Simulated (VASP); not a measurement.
# LiNbO3 (R-3c) in VASP: further runs

LiNbO3 is run at these levels: PBEsol, PBE, r2SCAN; tasks: single point.

Everything below comes from runs of VASP 6.6.1. Logs are shortened: lines on timing, memory, paths and dates and some standing lists are left out, and cuts for length are marked.

### 1 The cell of the first run

It takes space group R-3c (No. 167, trigonal). Conventional cell: a = 5.182 Å, b = 5.182 Å, c = 13.648 Å, α = 90.00°, β = 90.00°, γ = 120.00°. Within 2.6 Å of Li (site symmetry 32) lie 3 O at 1.97 Å. Nb (site symmetry -3) has 6 O at 1.98 Å within 2.6 Å. O (site symmetry 2) has 1 Li at 1.97 Å and 2 Nb at 1.98 Å within 2.6 Å.

### 2 Single point, PBEsol

Input file INCAR:

```
SYSTEM = LiNbO3
PREC     = Accurate       ! precision mode
ENCUT    = 520            ! plane-wave cutoff, eV
EDIFF    = 1E-6           ! SCF threshold, eV
ISMEAR   = -1             ! smearing method
SIGMA    = 0.02           ! smearing width, eV
LREAL    = .False.        ! projectors in reciprocal space
LASPH    = .True.         ! aspherical terms in the spheres
NELM     = 100            ! most SCF steps
ALGO     = Normal         ! electronic algorithm
ISIF     = 2              ! what is computed and relaxed
LWAVE    = .False.        ! write WAVECAR
LCHARG   = .False.        ! write CHGCAR
GGA      = PS             ! functional
NBANDS   = 45             ! bands
```

Input file KPOINTS:

```
regular mesh
0
Gamma
  6 6 6
  0 0 0
```

Input file POSCAR:

```
LiNbO3
1.0
    2.5911979705      1.4960288458      4.5493127577
   -2.5911979705      1.4960288458      4.5493127577
    0.0000000000     -2.9920576916      4.5493127577
Li Nb O
2 2 6
Direct
    0.2500000000      0.2500000000      0.2500000000
    0.7500000000      0.7500000000      0.7500000000
    0.5000000000      0.5000000000      0.5000000000
    0.0000000000      0.0000000000      0.0000000000
    0.1296164139      0.3703835861      0.7500000000
    0.3703835861      0.7500000000      0.1296164139
    0.8703835861      0.6296164139      0.2500000000
    0.2500000000      0.8703835861      0.6296164139
    0.6296164139      0.2500000000      0.8703835861
    0.7500000000      0.1296164139      0.3703835861
```

Potentials or basis: VASP PAW PBE potentials, release 64 (Li_sv, Nb_sv, O).

Run with:

```bash
> cat potpaw_PBE.64/Li_sv/POTCAR potpaw_PBE.64/Nb_sv/POTCAR potpaw_PBE.64/O/POTCAR > POTCAR
> mpirun -np 1 vasp_std > vasp.out
```

OUTCAR:

```text
SYSTEM = LiNbO3
   PREC = Accurate
   ENCUT = 520
   EDIFF = 1E-6
   ISMEAR = -1
   LREAL = .False.
   LASPH = .True.
   NELM = 100
   ISIF = 2
   GGA = PS

 ion  position               nearest neighbor table
   1  0.250  0.250  0.250-   7 1.97   8 1.97   9 1.97
   2  0.750  0.750  0.750-   5 1.97   6 1.97  10 1.97
   3  0.500  0.500  0.500-   8 1.98  10 1.98   9 1.98   6 1.98   7 1.98   5 1.98
   4  0.000  0.000  0.000-   6 1.98   9 1.98   8 1.98  10 1.98   7 1.98   5 1.98
   5  0.130  0.370  0.750-   2 1.97   3 1.98   4 1.98
   6  0.370  0.750  0.130-   2 1.97   4 1.98   3 1.98
   7  0.870  0.630  0.250-   1 1.97   3 1.98   4 1.98
   8  0.250  0.870  0.630-   1 1.97   3 1.98   4 1.98
   9  0.630  0.250  0.870-   1 1.97   4 1.98   3 1.98
  10  0.750  0.130  0.370-   2 1.97   3 1.98   4 1.98

  LATTYP: Found a trigonal (rhomboedric) cell.
 ALAT       =     5.4450579241
 COS(alpha) =     0.5470751208

  Lattice vectors:

 A1 = (   2.5911979705,   1.4960288458,   4.5493127577)
 A2 = (  -2.5911979705,   1.4960288458,   4.5493127577)
 A3 = (   0.0000000000,  -2.9920576916,   4.5493127577)

Analysis of symmetry for initial positions (statically):
=====================================================================
 Subroutine PRICEL returns:
 Original cell was already a primitive cell.

 Routine SETGRP: Setting up the symmetry group for a
 trigonal (rhombohedral) supercell.

 Subroutine GETGRP returns: Found 12 space group operations
 (whereof  6 operations were pure point group operations)
 out of a pool of 12 trial point group operations.

The static configuration has the point symmetry S_6 .
 The point group associated with its full space group is D_3d.

Analysis of symmetry for dynamics (positions and initial velocities):
=====================================================================
 Subroutine PRICEL returns:
 Original cell was already a primitive cell.

 Routine SETGRP: Setting up the symmetry group for a
 trigonal (rhombohedral) supercell.

 Subroutine GETGRP returns: Found 12 space group operations
 (whereof  6 operations were pure point group operations)
 out of a pool of 12 trial point group operations.

The dynamic configuration has the point symmetry S_6 .
 The point group associated with its full space group is D_3d.

 Subroutine INISYM returns: Found 12 space group operations
 (whereof  6 operations are pure point group operations),
 and found     1 'primitive' translations

[... 117 lines left out ...]
   ISYM   =      2    0-nonsym 1-usesym 2-fastsym
   POTIM  = 0.5000    time-step for ionic-motion
   TEBEG  =    0.0;   TEEND  =   0.0 temperature during run
   PSTRESS=    0.0 pullay stress
   NELECT =      68.0000    total number of electrons
   NUPDOWN=      -1.0000    fix difference up-down
   EMIN   =  10.00;   EMAX   =-10.00  energy-range for DOS
   EFERMI =   0.00;   METHOD = LEGACY
   ISMEAR =    -1;   SIGMA  =   0.02  broadening in eV -4-tet -1-fermi 0-gaus
   EFERMI_NEDOS =   21; number of points for ismear=-14 and -15
   IALGO  =     38    algorithm
   IMIX   =      4    mixing-type and parameters
     AMIX     =   0.40;   BMIX     =  1.00
     AMIX_MAG =   1.60;   BMIX_MAG =  1.00
  volume/ion in A,a.u.               =      10.58        71.41
  Fermi-wavevector in a.u.,A,eV,Ry     =   1.412750  2.669710 27.155352  1.995862
  Thomas-Fermi vector in A             =   2.534466
   LORBIT       =      0    0 simple, 1 ext, 2 COOP (PROOUT), +10 PAW based schemes
   GGA     = PS    functional components
   LHFCALC =     F    Hartree Fock is set to
   AEXX    =    0.0000 exact exchange contribution
   IVDW    =     0    specifies the selected vdW correction
   LEPSILON=     F    determine dielectric tensor
   LRPA    =     F    only Hartree local field effects (RPA)
 non-spin polarized calculation
  energy-cutoff  :      520.00
  volume of cell :      105.81
 maximum number of plane-waves:      2908
   NGX = 21   NGY = 21   NGZ = 21

 number of electron      68.0000007 magnetization

 Free energy of the ion-electron system (eV)
  ---------------------------------------------------
  ext. energy  EPLUGINS =         0.00000000
  ---------------------------------------------------
  free energy    TOTEN  =       -83.18176663 eV

  energy without entropy =      -83.18176663  energy(sigma->0) =      -83.18176663

 E-fermi :   4.2384     XC(G=0): -11.0673

 val. band max:        3.6586337863   @ k =  -0.1667   0.1667   0.0000
 cond. band min:       6.1961622802   @ k =   0.5000   0.5000   0.0000
 fundamental gap:      2.5375284939
 Fermi energy:         4.2383714261

 k-point     1 :       0.0000    0.0000    0.0000
  band No.  band energies     occupation
      1     -50.6186      2.00000
      2     -50.6021      2.00000
      3     -38.4688      2.00000
      4     -38.4666      2.00000
      5     -26.9181      2.00000
      6     -26.9181      2.00000
[... 1141 lines left out ...]
     44      13.5069      0.00000
     45      13.8112      0.00000

 [... further k-points ...]

------------------------ aborting loop because EDIFF is reached ----------------------------------------

  FORCE on cell =-STRESS in cart. coord.  units (eV):
  Direction    XX          YY          ZZ          XY          YZ          ZX
  --------------------------------------------------------------------------------------
  -------------------------------------------------------------------------------------
  Total       -0.1617483     -0.1617483     -0.2439090      0.0000000      0.0000000      0.0000000
  in kB       -2.4491341     -2.4491341     -3.6931832      0.0000000      0.0000000      0.0000000
  external PRESSURE =      -2.8638171 kB  Pullay stress =       0.0000000 kB

 VOLUME and BASIS-vectors are now :
 -----------------------------------------------------------------------------
  energy-cutoff  :      520.00
  volume of cell :      105.81
      direct lattice vectors                 reciprocal lattice vectors
     2.591197971  1.496028846  4.549312758     0.192960941  0.111406052  0.073271140
    -2.591197971  1.496028846  4.549312758    -0.192960941  0.111406052  0.073271140
     0.000000000 -2.992057692  4.549312758     0.000000000 -0.222812103  0.073271140

 POSITION                                       TOTAL-FORCE (eV/Angst)
 -----------------------------------------------------------------------------------
      0.00000      0.00000      3.41198         0.000000      0.000000     -0.000000
      0.00000      0.00000     10.23595         0.000000      0.000000     -0.000000
      0.00000      0.00000      6.82397         0.000000     -0.000000     -0.000000
      0.00000      0.00000      0.00000         0.000000     -0.000000     -0.000000
     -0.62388     -1.49603      5.68664         0.024657     -0.000000      0.000000
     -0.98366      1.28831      5.68664        -0.012329     -0.021354     -0.000000
      0.62388      1.49603      7.96130        -0.024657      0.000000     -0.000000
     -1.60754     -0.20772      7.96130         0.012329     -0.021354     -0.000000
      0.98366     -1.28831      7.96130         0.012329      0.021354     -0.000000
      1.60754      0.20772      5.68664        -0.012329      0.021354     -0.000000
 -----------------------------------------------------------------------------------
    total drift:                                0.000000     -0.000000      0.000000

  FREE ENERGIE OF THE ION-ELECTRON SYSTEM (eV)
  ---------------------------------------------------
  free  energy   TOTEN  =       -83.1817666322 eV

  energy  without entropy=      -83.1817666322  energy(sigma->0) =      -83.18176663
```

OSZICAR:

```text
N       E                     dE             d eps       ncg     rms          rms(c)
DAV:   1     0.711875540781E+03    0.71188E+03   -0.36722E+04  2880   0.159E+03
DAV:   2    -0.353967428975E+02   -0.74727E+03   -0.72197E+03  3696   0.539E+02
DAV:   3    -0.947050040284E+02   -0.59308E+02   -0.58764E+02  4272   0.142E+02
DAV:   4    -0.100054015763E+03   -0.53490E+01   -0.53309E+01  5088   0.381E+01
DAV:   5    -0.100283869072E+03   -0.22985E+00   -0.22975E+00  4350   0.601E+00    0.263E+01
DAV:   6    -0.832822845019E+02    0.17002E+02   -0.75297E+01  4200   0.506E+01    0.904E+00
DAV:   7    -0.832129020837E+02    0.69382E-01   -0.70027E+00  4536   0.139E+01    0.533E+00
DAV:   8    -0.831801445044E+02    0.32758E-01   -0.84773E-01  4656   0.592E+00    0.153E+00
DAV:   9    -0.831790667209E+02    0.10778E-02   -0.93114E-02  4055   0.232E+00    0.983E-01
DAV:  10    -0.831818209514E+02   -0.27542E-02   -0.27182E-02  4022   0.122E+00    0.132E-01
DAV:  11    -0.831817062729E+02    0.11468E-03   -0.22846E-03  4189   0.301E-01    0.383E-02
DAV:  12    -0.831817623331E+02   -0.56060E-04   -0.28266E-04  4608   0.125E-01    0.205E-02
DAV:  13    -0.831817662992E+02   -0.39661E-05   -0.29162E-05  4223   0.303E-02    0.785E-03
DAV:  14    -0.831817666322E+02   -0.33300E-06   -0.54790E-06  2952   0.132E-02
   1 F= -.83181767E+02 E0= -.83181767E+02  d E =-.100214E-13
```

It took 3.4 min on 1 thread of AMD EPYC 7R43 (Zen 3), shared host; peak memory 0.27 GiB.

What came out:

| Item | Value |
| --- | --- |
| Free energy | -83.1818 eV |
| Largest force | 0.025 eV/Å |
| Band gap on the k mesh | 2.54 eV (least direct gap 2.64 eV) |

Forces in eV/Å, atoms in the order of the input:
```
Li   0.000  0.000  0.000
Li   0.000  0.000  0.000
Nb   0.000  0.000  0.000
Nb   0.000  0.000  0.000
O    0.025  0.000  0.000
O   -0.012 -0.021  0.000
O   -0.025  0.000  0.000
O    0.012 -0.021  0.000
O    0.012  0.021  0.000
O   -0.012  0.021  0.000
```

Levels at points of the mesh, in eV from the valence-band top:
```tsv
k point	band 30	band 31	band 32	band 33	band 34	band 35	band 36	band 37	band 38	band 39
(0.00, 0.00, 0.00)	-0.27	-0.27	-0.22	-0.22	-0.06	2.59	2.59	2.76	4.77	4.77
(0.50, 0.00, 0.00)	-0.51	-0.29	-0.29	-0.24	-0.24	4.19	4.19	4.24	4.24	4.45
(0.50, 0.50, 0.00)	-1.09	-0.94	-0.43	-0.30	-0.28	2.54	3.67	4.03	4.44	5.13
(0.50, 0.50, 0.50)	-0.60	-0.32	-0.32	-0.32	-0.32	4.23	4.23	4.54	4.54	4.54
```

Caveat: the cutoff is under 1.25 times the usual one of these potentials, so pressure, stress and relaxed cells hold a basis-set (Pulay) error; the PAW data sets were made with another functional, which shifts forces and pressure a little.

### 3 Single point, PBE

This run uses another cell than the first one, of 10.62 Å³/atom.

Input file INCAR:

```
SYSTEM = LiNbO3
PREC = Accurate
ENCUT = 520
EDIFF = 1E-7
ISMEAR = -1
SIGMA = 0.02
LREAL = .FALSE.
LASPH = .TRUE.
NELM = 60
ALGO = Normal
ISIF = 2
LWAVE = .FALSE.
LCHARG = .FALSE.
GGA = PE
NBANDS = 45
```

Input file KPOINTS:

```
regular mesh
0
G
  6 6 6
  0 0 0
```

Input file POSCAR:

```
LiNbO3
1.0
    2.5922312680      1.4966254204      4.5630037653
   -2.5922312680      1.4966254204      4.5630037653
    0.0000000000     -2.9932508408      4.5630037653
Li Nb O
2 2 6
Direct
    0.2500000000      0.2500000000      0.2500000000
    0.7500000000      0.7500000000      0.7500000000
    0.5000000000      0.5000000000      0.5000000000
    0.0000000000      0.0000000000      0.0000000000
    0.1284580543      0.3715419457      0.7500000000
    0.3715419457      0.7500000000      0.1284580543
    0.8715419457      0.6284580543      0.2500000000
    0.2500000000      0.8715419457      0.6284580543
    0.6284580543      0.2500000000      0.8715419457
    0.7500000000      0.1284580543      0.3715419457
```

Potentials or basis: VASP PAW PBE potentials, release 64 (Li_sv, Nb_sv, O).

Run with:

```bash
> cat potpaw_PBE.64/Li_sv/POTCAR potpaw_PBE.64/Nb_sv/POTCAR potpaw_PBE.64/O/POTCAR > POTCAR
> mpirun -np 1 vasp_std > vasp.out
```

OUTCAR:

```text
SYSTEM = LiNbO3
   PREC = Accurate
   ENCUT = 520
   EDIFF = 1E-7
   ISMEAR = -1
   LREAL = .FALSE.
   LASPH = .TRUE.
   NELM = 60
   ISIF = 2
   GGA = PE

 ion  position               nearest neighbor table
   1  0.250  0.250  0.250-   7 1.96   8 1.96   9 1.96
   2  0.750  0.750  0.750-   5 1.96   6 1.96  10 1.96
   3  0.500  0.500  0.500-   8 1.98  10 1.98   9 1.98   6 1.98   7 1.98   5 1.98
   4  0.000  0.000  0.000-   6 1.98   9 1.98   8 1.98  10 1.98   7 1.98   5 1.98
   5  0.128  0.372  0.750-   2 1.96   3 1.98   4 1.98
   6  0.372  0.750  0.128-   2 1.96   4 1.98   3 1.98
[... 1376 lines left out ...]
  external PRESSURE =      38.0036027 kB  Pullay stress =       0.0000000 kB

 VOLUME and BASIS-vectors are now :
 -----------------------------------------------------------------------------
  energy-cutoff  :      520.00
  volume of cell :      106.22
      direct lattice vectors                 reciprocal lattice vectors
     2.592231268  1.496625420  4.563003765     0.192884025  0.111361644  0.073051295
    -2.592231268  1.496625420  4.563003765    -0.192884025  0.111361644  0.073051295
     0.000000000 -2.993250841  4.563003765     0.000000000 -0.222723287  0.073051295

 POSITION                                       TOTAL-FORCE (eV/Angst)
 -----------------------------------------------------------------------------------
      0.00000      0.00000      3.42225        -0.000000     -0.000000      0.000000
      0.00000      0.00000     10.26676         0.000000     -0.000000      0.000000
      0.00000      0.00000      6.84451        -0.000000     -0.000000      0.000000
      0.00000      0.00000      0.00000         0.000000     -0.000000      0.000000
     -0.63013     -1.49663      5.70375        -0.064911     -0.000000      0.000000
     -0.98105      1.29402      5.70375         0.032455      0.056214      0.000000
      0.63013      1.49663      7.98526         0.064911     -0.000000     -0.000000
     -1.61118     -0.20260      7.98526        -0.032455      0.056214      0.000000
      0.98105     -1.29402      7.98526        -0.032455     -0.056214      0.000000
      1.61118      0.20260      5.70375         0.032455     -0.056214      0.000000
 -----------------------------------------------------------------------------------
    total drift:                                0.000000      0.000000     -0.000000

  FREE ENERGIE OF THE ION-ELECTRON SYSTEM (eV)
  ---------------------------------------------------
  free  energy   TOTEN  =       -79.7179724593 eV

  energy  without entropy=      -79.7179724593  energy(sigma->0) =      -79.71797246
```

It took 4.5 min on 1 thread of AMD EPYC 7R43 (Zen 3), shared host; peak memory 0.28 GiB.

What came out:

* Free energy: -79.7180 eV
* Largest force: 0.065 eV/Å
* Band gap on the k mesh: 2.57 eV (least direct gap 2.67 eV)

Forces on the atoms (eV/Å):
```
Li   0.000  0.000  0.000
Li   0.000  0.000  0.000
Nb   0.000  0.000  0.000
Nb   0.000  0.000  0.000
O   -0.065  0.000  0.000
O    0.032  0.056  0.000
O    0.065  0.000  0.000
O   -0.032  0.056  0.000
O   -0.032 -0.056  0.000
O    0.032 -0.056  0.000
```

Caveat: the cutoff is under 1.25 times the usual one of these potentials, so pressure, stress and relaxed cells hold a basis-set (Pulay) error. A k mesh can miss the band edges.

### 4 Single point, PBE

This run uses another cell than the first one, of 10.86 Å³/atom.

Input file INCAR:

```
PREC = Accurate
ENCUT = 520
EDIFF = 1E-6
ISMEAR = -1
SIGMA = 0.02
LREAL = False
LASPH = True
NELM = 80
ALGO = Normal
ISIF = 2
LWAVE = False
LCHARG = False
GGA = PE
NBANDS = 45
```

Input file KPOINTS:

```
regular mesh
0
Gamma
  6 6 6
```

Input file POSCAR:

```
LiNbO3
1.0
    2.6115006886      1.5077506256      4.5982845460
   -2.6115006886      1.5077506256      4.5982845460
    0.0000000000     -3.0155012511      4.5982845460
Li Nb O
2 2 6
Direct
    0.2500000000      0.2500000000      0.2500000000
    0.7500000000      0.7500000000      0.7500000000
    0.5000000000      0.5000000000      0.5000000000
    0.0000000000      0.0000000000      0.0000000000
    0.1303704215      0.3696295785      0.7500000000
    0.3696295785      0.7500000000      0.1303704215
    0.8696295785      0.6303704215      0.2500000000
    0.2500000000      0.8696295785      0.6303704215
    0.6303704215      0.2500000000      0.8696295785
    0.7500000000      0.1303704215      0.3696295785
```

Run with:

```bash
> cat potpaw_PBE.64/Li_sv/POTCAR potpaw_PBE.64/Nb_sv/POTCAR potpaw_PBE.64/O/POTCAR > POTCAR
> mpirun -np 1 vasp_std > vasp.out
```

It took 3.9 min on 1 thread of AMD EPYC 7R43 (Zen 3), shared host; peak memory 0.28 GiB.

Results (log left out):

```
Free energy            : -79.7463 eV
Largest force          : 0.019 eV/Å
Band gap on the k mesh : 2.49 eV (least direct gap 2.61 eV)
```

Forces on the atoms (eV/Å):
```
Li   0.000  0.000  0.000
Li   0.000  0.000  0.000
Nb   0.000  0.000  0.000
Nb   0.000  0.000  0.000
O    0.019  0.000  0.000
O   -0.009 -0.016  0.000
O   -0.019  0.000  0.000
O    0.009 -0.016  0.000
O    0.009  0.016  0.000
O   -0.009  0.016  0.000
```

Levels at points of the mesh, in eV from the valence-band top:
```tsv
k point	band 32	band 33	band 34	band 35	band 36	band 37
(0.00, 0.00, 0.00)	-0.20	-0.20	-0.08	2.54	2.54	2.71
(0.50, 0.00, 0.00)	-0.28	-0.23	-0.23	4.08	4.08	4.12
(0.50, 0.50, 0.00)	-0.42	-0.31	-0.26	2.49	3.57	3.92
(0.50, 0.50, 0.50)	-0.30	-0.30	-0.30	4.13	4.13	4.39
```

Caveat: the cutoff is under 1.25 times the usual one of these potentials, so pressure, stress and relaxed cells hold a basis-set (Pulay) error. A k mesh can miss the band edges.

(Part 1 of 2 ends here.)
